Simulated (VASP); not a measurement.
# Si2C in VASP: further runs

Si2C is run at these levels: PBE+D3(BJ); tasks: single point.

Everything below comes from runs of VASP 6.6.1. Logs are shortened: lines on timing, memory, paths and dates and some standing lists are left out, and cuts for length are marked.

## (1) The cell of the first run

The cell holds a slab with vacuum, 3 atoms: a = 3.848 Å, b = 3.848 Å, c = 15.971 Å, α = 90.00°, β = 90.00°, γ = 120.00°.

## (2) Single point, PBE+D3(BJ), collinear spin

The input, INCAR:

```
SYSTEM = Si2C
ALGO     = Normal         ! electronic algorithm
DIPOL    = 0.5 0.5 0.293
EDIFF    = 1E-6           ! SCF threshold, eV
ENCUT    = 520            ! plane-wave cutoff, eV
GGA      = PE             ! functional
GGA_COMPAT= .False.      
IDIPOL   = 3            
ISIF     = 2              ! what is computed and relaxed
ISMEAR   = 0              ! smearing method
ISPIN    = 2              ! spin polarisation
IVDW     = 12             ! dispersion correction
LASPH    = .True.         ! aspherical terms in the spheres
LCHARG   = .False.        ! write CHGCAR
LDIPOL   = .True.       
LORBIT   = 11             ! projections on sites
LREAL    = .False.        ! projectors in reciprocal space
LWAVE    = .False.        ! write WAVECAR
MAGMOM   = 0 0 2          ! initial moments
NBANDS   = 17             ! bands
NELM     = 200            ! most SCF steps
NELMDL   = -8           
PREC     = Accurate       ! precision mode
SIGMA    = 0.1            ! smearing width, eV
```

The input, KPOINTS:

```
k-points
0
Gamma
  9 9 1
  0 0 0
```

The input, POSCAR:

```
Si2C
1.0
    3.8475254770      0.0000000000      0.0000000000
   -1.9237627385      3.3320548047      0.0000000000
    0.0000000000      0.0000000000     15.9707979058
Si C
2 1
Direct
    0.3333333333      0.6666666667      0.2799357886
    0.6666666667      0.3333333333      0.2504571170
    0.3333333333      1.0000000000      0.3496788269
```

Potentials or basis: VASP PAW PBE potentials, release 64 (Si, C).

Launch:

```sh
$ cat potpaw_PBE.64/Si/POTCAR potpaw_PBE.64/C/POTCAR > POTCAR
$ mpirun -np 1 vasp_std > vasp.out
```

OUTCAR:

```text
SYSTEM = Si2C
   EDIFF = 1E-6
   ENCUT = 520
   GGA = PE
   ISIF = 2
   ISMEAR = 0
   ISPIN = 2
   IVDW = 12
   LASPH = .True.
   LORBIT = 11
   LREAL = .False.
   NELM = 200
   NELMDL = -8
   PREC = Accurate
 IVDW          = 12

 ion  position               nearest neighbor table
   1  0.333  0.667  0.280-   3 1.70   2 2.27   2 2.27   2 2.27
   2  0.667  0.333  0.250-   3 2.04   1 2.27   1 2.27   1 2.27
   3  0.333  0.000  0.350-   1 1.70   2 2.04

  LATTYP: Found a hexagonal cell.
 ALAT       =     3.8475254770
 C/A-ratio  =     4.1509271352

  Lattice vectors:

 A1 = (   3.8475254770,   0.0000000000,   0.0000000000)
 A2 = (  -1.9237627385,   3.3320548047,   0.0000000000)
 A3 = (   0.0000000000,   0.0000000000,  15.9707979058)

Analysis of symmetry for initial positions (statically):
=====================================================================
 Subroutine PRICEL returns:
 Original cell was already a primitive cell.

 Routine SETGRP: Setting up the symmetry group for a
 hexagonal supercell.

 Subroutine GETGRP returns: Found  1 space group operations
 (whereof  1 operations were pure point group operations)
 out of a pool of 24 trial point group operations.

The static configuration has the point symmetry C_1 .

Analysis of symmetry for dynamics (positions and initial velocities):
=====================================================================
 Subroutine PRICEL returns:
 Original cell was already a primitive cell.

 Routine SETGRP: Setting up the symmetry group for a
 hexagonal supercell.

 Subroutine GETGRP returns: Found  1 space group operations
 (whereof  1 operations were pure point group operations)
 out of a pool of 24 trial point group operations.

The dynamic configuration has the point symmetry C_1 .

Analysis of structural, dynamic, and magnetic symmetry:
=====================================================================
 Subroutine PRICEL returns:
 Original cell was already a primitive cell.

 Routine SETGRP: Setting up the symmetry group for a
 hexagonal supercell.

 Subroutine GETGRP returns: Found  1 space group operations
 (whereof  1 operations were pure point group operations)
 out of a pool of 24 trial point group operations.

The overall configuration has the point symmetry C_1 .

 Subroutine INISYM returns: Found  1 space group operations
 (whereof  1 operations are pure point group operations),
 and found     1 'primitive' translations

----------------------------------------------------------------------------------------

                                     Primitive cell

  volume of cell :     204.7483

  direct lattice vectors                    reciprocal lattice vectors
     3.847525477  0.000000000  0.000000000     0.259907311  0.150057556  0.000000000
    -1.923762739  3.332054805  0.000000000     0.000000000  0.300115112  0.000000000
     0.000000000  0.000000000 15.970797906     0.000000000  0.000000000  0.062614279

  length of vectors
     3.847525477  3.847525477 15.970797906     0.300115112  0.300115112  0.062614279

  position of ions in fractional coordinates (direct lattice)
     0.333333333  0.666666667  0.279935789
     0.666666667  0.333333333  0.250457117
     0.333333333  0.000000000  0.349678827

  ion indices of the primitive-cell ions
   primitive index   ion index
                 1           1
                 2           2
                 3           3

----------------------------------------------------------------------------------------

 KPOINTS: k-points

Automatic generation of k-mesh.
 Grid dimensions read from file:
 generate k-points for:    9    9    1

 Generating k-lattice:

  Cartesian coordinates                     Fractional coordinates (reciprocal lattice)
     0.028878590  0.016673062  0.000000000     0.111111111 -0.000000000  0.000000000
     0.000000000  0.033346124  0.000000000     0.000000000  0.111111111  0.000000000
     0.000000000  0.000000000  0.062614279     0.000000000  0.000000000  1.000000000

  Length of vectors
     0.033346124  0.033346124  0.062614279

  Shift w.r.t. Gamma in fractional coordinates (k-lattice)
     0.000000000  0.000000000  0.000000000

 Subroutine IBZKPT returns following result:
 ===========================================

 Found     41 irreducible k-points:

 Following reciprocal coordinates:
            Coordinates               Weight
  0.000000  0.000000  0.000000      1.000000
  0.111111  0.000000  0.000000      2.000000
  0.000000  0.111111  0.000000      2.000000
 -0.111111  0.111111  0.000000      2.000000
  0.222222 -0.000000  0.000000      2.000000
  0.000000  0.222222  0.000000      2.000000
[... 16 lines left out ...]
  0.333333  0.111111  0.000000      2.000000
 -0.111111  0.444444  0.000000      2.000000
 [... further k-points ...]
   k-points           NKPTS =     41   k-points in BZ     NKDIM =     41   number of bands    NBANDS=     17
   number of dos      NEDOS =    301   number of ions     NIONS =      3
   total plane-waves  NPLWV = 108000
   dimension x,y,z NGX =    30 NGY =   30 NGZ =  120
   dimension x,y,z NGXF=    60 NGYF=   60 NGZF=  240
   ions per type =               2   1
   NGX,Y,Z   is equivalent  to a cutoff of  12.96, 12.96, 12.49 a.u.
   NGXF,Y,Z  is equivalent  to a cutoff of  25.93, 25.93, 24.98 a.u.
 SYSTEM =  Si2C
   PREC   = accura    normal or accurate (medium, high low for compatibility)
   ISTART =      0    job   : 0-new  1-cont  2-samecut
   ICHARG =      2    charge: 1-file 2-atom 10-const
   ISPIN  =      2    spin polarized calculation?
   LNONCOLLINEAR =      F non collinear calculations
   LSORBIT =      F    spin-orbit coupling
   LASPH  =      T    aspherical Exc in radial PAW
   ENCUT  =  520.0 eV  38.22 Ry    6.18 a.u.   7.15  7.15 29.70*2*pi/ulx,y,z
   NELM   =    200;   NELMIN=  2; NELMDL= -8     # of ELM steps
   EDIFF  = 0.1E-05   stopping-criterion for ELM
   LREAL  =      F    real-space projection
   EDIFFG = 0.1E-04   stopping-criterion for IOM
   NSW    =      0    number of steps for IOM
   IBRION =     -1    ionic relax: 0-MD 1-quasi-New 2-CG
   NFREE  =      0    steps in history (QN), initial steepest desc. (CG)
   ISIF   =      2    stress and relaxation
   ISYM   =      2    0-nonsym 1-usesym 2-fastsym
   POTIM  = 0.5000    time-step for ionic-motion
   TEBEG  =    0.0;   TEEND  =   0.0 temperature during run
   PSTRESS=    0.0 pullay stress
   NELECT =      12.0000    total number of electrons
   NUPDOWN=      -1.0000    fix difference up-down
   EMIN   =  10.00;   EMAX   =-10.00  energy-range for DOS
   EFERMI =   0.00;   METHOD = LEGACY
   ISMEAR =     0;   SIGMA  =   0.10  broadening in eV -4-tet -1-fermi 0-gaus
   EFERMI_NEDOS =   21; number of points for ismear=-14 and -15
   IALGO  =     38    algorithm
   IMIX   =      4    mixing-type and parameters
     AMIX     =   0.40;   BMIX     =  1.00
     AMIX_MAG =   1.60;   BMIX_MAG =  1.00
  volume/ion in A,a.u.               =      68.25       460.57
  Fermi-wavevector in a.u.,A,eV,Ry     =   0.635909  1.201694  5.501932  0.404381
  Thomas-Fermi vector in A             =   1.700401
   LORBIT       =     11    0 simple, 1 ext, 2 COOP (PROOUT), +10 PAW based schemes
   GGA     = PE    functional components
   LHFCALC =     F    Hartree Fock is set to
   AEXX    =    0.0000 exact exchange contribution
   IVDW    =    12    specifies the selected vdW correction
   LEPSILON=     F    determine dielectric tensor
   LRPA    =     F    only Hartree local field effects (RPA)
 spin polarized calculation
 Gauss-broadening in eV      SIGMA  =   0.10
  energy-cutoff  :      520.00
  volume of cell :      204.75
 maximum number of plane-waves:      5534
 NGX is ok and might be reduce to    30
   NGX = 15   NGY = 15   NGZ = 59

 number of electron      12.0000000 magnetization      -0.0000383

 number of electron      12.0000000 magnetization       0.0000125

 dipolmoment           0.000000      0.000000      0.144543 electrons x Angstroem

 Free energy of the ion-electron system (eV)
  ---------------------------------------------------
  ext. energy  EPLUGINS =         0.00000000
  ---------------------------------------------------
  free energy    TOTEN  =       -14.57184101 eV

  energy without entropy =      -14.56762736  energy(sigma->0) =      -14.56973418

 E-fermi :  -3.0796     XC(G=0):  -3.0998

 val. band max:       -3.1276532757   @ k =  -0.1111   0.3333   0.0000
 cond. band min:      -3.0710726824   @ k =   0.0000   0.2222   0.0000
 fundamental gap:      0.0565805933
 Fermi energy:        -3.0795710263

 spin component 1

 k-point     1 :       0.0000    0.0000    0.0000
  band No.  band energies     occupation
      1     -16.2849      1.00000
      2     -10.4426      1.00000
      3      -5.7147      1.00000
      4      -5.6199      1.00000
      5      -3.7830      1.00000
      6      -3.5740      1.00000
[... 9 lines left out ...]
     16       5.1976      0.00000
     17       6.1425      0.00000

 k-point     2 :       0.1111    0.0000    0.0000
  band No.  band energies     occupation
      1     -16.1842      1.00000
      2     -10.4195      1.00000
      3      -6.3903      1.00000
      4      -5.6049      1.00000
      5      -4.0363      1.00000
      6      -3.7923      1.00000
[... 9 lines left out ...]
     16       5.1861      0.00000
     17       6.0826      0.00000
[... 421 lines left out ...]
 k-point    24 :      -0.1111    0.4444    0.0000
  band No.  band energies     occupation
      1     -15.0255      1.00000
      2     -11.7074      1.00000
      3      -7.8181      1.00000
      4      -6.5817      1.00000
      5      -5.0579      1.00000
      6      -3.3339      0.99984
[... 9 lines left out ...]
     16       6.1377      0.00000
     17       6.6580      0.00000

 [... further k-points ...]

 spin component 2

 k-point     1 :       0.0000    0.0000    0.0000
  band No.  band energies     occupation
      1     -16.2849      1.00000
      2     -10.4426      1.00000
      3      -5.7147      1.00000
      4      -5.6199      1.00000
      5      -3.7830      1.00000
      6      -3.5740      1.00000
[... 9 lines left out ...]
     16       5.2002      0.00000
     17       6.1473      0.00000

 k-point     2 :       0.1111    0.0000    0.0000
  band No.  band energies     occupation
      1     -16.1842      1.00000
      2     -10.4195      1.00000
      3      -6.3903      1.00000
      4      -5.6049      1.00000
      5      -4.0363      1.00000
      6      -3.7923      1.00000
[... 9 lines left out ...]
     16       5.1886      0.00000
     17       6.0875      0.00000
[... 421 lines left out ...]
 k-point    24 :      -0.1111    0.4444    0.0000
  band No.  band energies     occupation
      1     -15.0255      1.00000
      2     -11.7074      1.00000
      3      -7.8181      1.00000
      4      -6.5817      1.00000
      5      -5.0579      1.00000
      6      -3.3340      0.99984
[... 9 lines left out ...]
     16       6.1389      0.00000
     17       6.6615      0.00000

 [... further k-points ...]

------------------------ aborting loop because EDIFF is reached ----------------------------------------

 vacuum level on the upper side and lower side of the slab       (xc-potential included)         0.985        -0.990

 Edisp (eV)   -0.42751

 E8    (eV) :    -0.1776

  FORCE on cell =-STRESS in cart. coord.  units (eV):
  Direction    XX          YY          ZZ          XY          YZ          ZX
  --------------------------------------------------------------------------------------
  -------------------------------------------------------------------------------------
  Total       2.29528     4.96508    -0.34789    -1.02049     2.83100    -0.56225
  in kB      17.96082    38.85227    -2.72225    -7.98541    22.15286    -4.39965
  external pressure =       18.03 kB  Pullay stress =        0.00 kB

 VOLUME and BASIS-vectors are now :
 -----------------------------------------------------------------------------
  energy-cutoff  :      520.00
  volume of cell :      204.75
      direct lattice vectors                 reciprocal lattice vectors
     3.847525477  0.000000000  0.000000000     0.259907311  0.150057556  0.000000000
    -1.923762739  3.332054805  0.000000000     0.000000000  0.300115112  0.000000000
     0.000000000  0.000000000 15.970797906     0.000000000  0.000000000  0.062614279

 POSITION                                       TOTAL-FORCE (eV/Angst)
 -----------------------------------------------------------------------------------
     -0.00000      2.22137      4.47080         1.561439     -2.844310     -0.738652
      1.92376      1.11068      4.00000        -0.742647      0.212681      0.735914
      1.28251      0.00000      5.58465        -0.818793      2.631629      0.002738
 -----------------------------------------------------------------------------------
    total drift:                                0.000008      0.000030     -0.000043

  FREE ENERGIE OF THE ION-ELECTRON SYSTEM (eV)
  ---------------------------------------------------
  free  energy   TOTEN  =       -14.9993504680 eV

  energy  without entropy=      -14.9951368166  energy(sigma->0) =      -14.99724364

 vacuum level on the upper side and lower side of the slab         3.542         1.497

 total charge

# of ion       s       p       d       tot
------------------------------------------
    1        0.791   0.983   0.000   1.774
    2        0.795   0.892   0.000   1.687
    3        0.969   1.300   0.000   2.269
--------------------------------------------------
tot          2.555   3.175   0.000   5.731

 magnetization (x)

# of ion       s       p       d       tot
------------------------------------------
    1       -0.000  -0.000   0.000  -0.000
    2       -0.000  -0.000   0.000  -0.000
    3       -0.000  -0.000   0.000  -0.000
--------------------------------------------------
tot         -0.000  -0.000   0.000  -0.000
```

Wall time 13 min (1 thread of Oxide Virtual Turin-like, shared host); peak memory 0.49 GiB.

Results:

- Free energy: -14.9994 eV
- Largest force: 3.328 eV/Å
- Band gap on the k mesh: zero (filled and empty bands overlap)
- Net moment: 0.00 μB per cell
- Valence electrons inside the program's atomic spheres: Si 1.77, 1.69; C 2.27
- Dispersion energy per atom: -0.143 eV

Forces in eV/Å, atoms in the order of the input:
```
Si   1.561 -2.844 -0.739
Si  -0.743  0.213  0.736
C   -0.819  2.632  0.003
```

## (3) Single point, PBE+D3(BJ), collinear spin

INCAR, as its differences from that of step 2:

```diff
@@ -2,3 +2,3 @@
 ALGO     = Normal         ! electronic algorithm
-DIPOL    = 0.5 0.5 0.293
+DIPOL    = 0.5 0.5 0.306
 EDIFF    = 1E-6           ! SCF threshold, eV
```

KPOINTS is that of step 2.

POSCAR, as its differences from that of step 2:

```diff
@@ -10,2 +10,2 @@
     0.6666666667      0.3333333333      0.2504571170
-    0.3333333333      1.0000000000      0.3496788269
+    0.3333333333      0.8333333333      0.3864791258
```

Potentials or basis: VASP PAW PBE potentials, release 64 (Si, C).

Launch:

```sh
$ cat potpaw_PBE.64/Si/POTCAR potpaw_PBE.64/C/POTCAR > POTCAR
$ mpirun -np 1 vasp_std > vasp.out
```

OUTCAR:

```text
SYSTEM = Si2C
   EDIFF = 1E-6
   ENCUT = 520
   GGA = PE
   ISIF = 2
   ISMEAR = 0
   ISPIN = 2
   IVDW = 12
   LASPH = .True.
   LORBIT = 11
   LREAL = .False.
   NELM = 200
   NELMDL = -8
   PREC = Accurate
 IVDW          = 12

 ion  position               nearest neighbor table
   1  0.333  0.667  0.280-   3 1.82   2 2.27   2 2.27   2 2.27
   2  0.667  0.333  0.250-   1 2.27   1 2.27   1 2.27
   3  0.333  0.833  0.386-   1 1.82

  LATTYP: Found a hexagonal cell.
 ALAT       =     3.8475254770
 C/A-ratio  =     4.1509271352

  Lattice vectors:

 A1 = (   3.8475254770,   0.0000000000,   0.0000000000)
 A2 = (  -1.9237627385,   3.3320548047,   0.0000000000)
 A3 = (   0.0000000000,   0.0000000000,  15.9707979058)

Analysis of symmetry for initial positions (statically):
=====================================================================
 Subroutine PRICEL returns:
 Original cell was already a primitive cell.

 Routine SETGRP: Setting up the symmetry group for a
 hexagonal supercell.

 Subroutine GETGRP returns: Found  1 space group operations
 (whereof  1 operations were pure point group operations)
[... 1164 lines left out ...]
 E8    (eV) :    -0.2099

  FORCE on cell =-STRESS in cart. coord.  units (eV):
  Direction    XX          YY          ZZ          XY          YZ          ZX
  --------------------------------------------------------------------------------------
  -------------------------------------------------------------------------------------
  Total       1.11147     1.09652     0.16429    -0.53491     0.89715    -0.21858
  in kB       8.69738     8.58042     1.28556    -4.18570     7.02032    -1.71041
  external pressure =        6.19 kB  Pullay stress =        0.00 kB

 VOLUME and BASIS-vectors are now :
 -----------------------------------------------------------------------------
  energy-cutoff  :      520.00
  volume of cell :      204.75
      direct lattice vectors                 reciprocal lattice vectors
     3.847525477  0.000000000  0.000000000     0.259907311  0.150057556  0.000000000
    -1.923762739  3.332054805  0.000000000     0.000000000  0.300115112  0.000000000
     0.000000000  0.000000000 15.970797906     0.000000000  0.000000000  0.062614279

 POSITION                                       TOTAL-FORCE (eV/Angst)
 -----------------------------------------------------------------------------------
     -0.00000      2.22137      4.47080         0.420233     -0.448225      0.200435
      1.92376      1.11068      4.00000        -0.228553     -0.061849     -0.232120
     -0.32063      2.77671      6.17238        -0.191680      0.510074      0.031685
 -----------------------------------------------------------------------------------
    total drift:                                0.000024     -0.000018     -0.000036

  FREE ENERGIE OF THE ION-ELECTRON SYSTEM (eV)
  ---------------------------------------------------
  free  energy   TOTEN  =       -14.1727126653 eV

  energy  without entropy=      -14.1662126596  energy(sigma->0) =      -14.16946266

 vacuum level on the upper side and lower side of the slab         3.834         1.157

 total charge

# of ion       s       p       d       tot
------------------------------------------
    1        0.763   1.006   0.000   1.768
    2        0.802   0.884   0.000   1.686
    3        1.033   1.080   0.000   2.113
--------------------------------------------------
tot          2.598   2.969   0.000   5.567

 magnetization (x)

# of ion       s       p       d       tot
------------------------------------------
    1        0.000  -0.000   0.000  -0.000
    2       -0.000   0.000   0.000   0.000
    3        0.000   0.000   0.000   0.000
--------------------------------------------------
tot          0.000   0.000   0.000   0.000
```

stdout:

```text
POSCAR found type information on POSCAR SiC
 POSCAR found :  2 types and       3 ions
 scaLAPACK will be used
 LDA part: xc-table for (Slater+PW92), standard interpolation
 POSCAR, INCAR and KPOINTS ok, starting setup
 FFT: planning ... GRIDC
 FFT: planning ... GRID_SOFT
 FFT: planning ... GRID
 WAVECAR not read
 entering main loop
```

Run time: 14 min. Hardware: 1 thread of Oxide Virtual Turin-like, shared host; peak memory 0.49 GiB.

Results:

| Property | Result |
| --- | --- |
| Free energy | -14.1727 eV |
| Largest force | 0.646 eV/Å |
| Band gap on the k mesh | zero (filled and empty bands overlap) |
| Net moment | 0.00 μB per cell |
| Valence electrons inside the program's atomic spheres | Si 1.77, 1.69; C 2.11 |
| Dispersion energy per atom | -0.169 eV |

Forces on the atoms (eV/Å):
```
Si   0.420 -0.448  0.200
Si  -0.229 -0.062 -0.232
C   -0.192  0.510  0.032
```

Levels at points of the mesh, in eV from the Fermi level:
Spin up:
| k point | band 4 | band 5 | band 6 | band 7 | band 8 | band 9 |
| --- | --- | --- | --- | --- | --- | --- |
| (0.00, 0.00, 0.00) | -1.96 | -1.56 | -0.28 | 0.52 | 1.68 | 2.52 |
Spin down:
| k point | band 3 | band 4 | band 5 | band 6 | band 7 | band 8 | band 9 | band 10 |
| --- | --- | --- | --- | --- | --- | --- | --- | --- |
| (0.00, 0.00, 0.00) | -2.12 | -1.96 | -1.56 | -0.28 | 0.52 | 1.68 | 2.52 | 2.99 |

The gap in the log of VASP goes by the Fermi energy; the results here count the filled bands.